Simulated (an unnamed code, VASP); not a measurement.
**CsNiN in VASP and in the unnamed code**

INCAR

```
PREC = Accurate
ENCUT = 600
EDIFF = 1E-6
ISMEAR = -1
SIGMA = 0.1
LREAL = F
LASPH = T
NELM = 200
ALGO = Normal
ISIF = 2
LWAVE = F
LCHARG = F
ISPIN = 2
MAGMOM = 0 1 0
LORBIT = 11
LMAXMIX = 4
LDAU = T
LDAUTYPE = 2
LDAUL = -1 2 -1
LDAUU = 0 2 0
LDAUJ = 0 0 0
LDAUPRINT = 1
GGA = PE
NBANDS = 23
GGA_COMPAT = F
```

KPOINTS

```
regular mesh
0
Gamma
  7 7 10
```

File POSCAR:

```
CsNiN
1.0
    5.5369660000      0.0000000000      0.0000000000
   -2.7684830000      4.7951532159      0.0000000000
    0.0000000000      0.0000000000      3.4466570000
Cs Ni N
1 1 1
Direct
    0.6666666667      0.3333333333      0.5000000000
    0.3333333333      0.6666666667      0.0000000000
    0.3333333333      0.6666666667      0.5000000000
```

Input for the unnamed code:

```yaml
crystal:
  lattice:
    a: 5.536966
    b: 5.536966
    c: 3.446657
    alpha: 90.0
    beta: 90.0
    gamma: 120.0
  space_group: 187
  atoms:
    - { symbol: Cs, position: [0.6666666666666666, 0.3333333333333333, 0.5] }
    - { symbol: Ni, position: [0.3333333333333333, 0.6666666666666666, 0.0] }
    - { symbol: "N", position: [0.3333333333333333, 0.6666666666666666, 0.5] }
kpoints:
  mp_grid:
    grid: [7, 7, 10]
    shift: [0.0, 0.0, 0.0]
hamiltonian:
  hubbard:
    - { species: Ni, l: d, u_eff: 2.0 }
magnetization:
  spin_polarized: true
  per_species:
    Ni: 1.0
scf:
  occupations:
    method: fermi_dirac
output:
  eigenvalues: true
```

Alike in both runs: task single point; functional PBE; k mesh 7 × 7 × 10; collinear spin; Hubbard terms Ni d U = 2.0 eV.

|  | VASP | unnamed code |
| --- | --- | --- |
| version | VASP 6.6.1 | unnamed code |
| potentials or method | VASP PAW PBE potentials, release 64 (Cs_sv, Ni, N), cutoff 600 eV | plane waves, PAW |
| occupations | fermi-dirac, width 0.1 eV | fermi-dirac |
| valence electrons in the cell | 24 | 32 |

|  | VASP | unnamed code | unnamed code less VASP |
| --- | --- | --- | --- |
| gap on the k mesh at the Fermi level (eV) | none | none | - |
| net moment per atom (μB) | 0.00 | 0.00 | 0.000 |

The programs project onto different local orbitals, so the same U acts differently, and such runs can settle in different states. A gap of «none» marks a metal or a gap that the smearing closes. VASP's potentials hold 24 valence electrons a cell and the unnamed code's 32, so a difference there can come from the potentials and not from the codes. The unnamed code's warnings: filled band counts differ across k points, seeded moment not kept.

Neither program's run includes spin-orbit coupling.
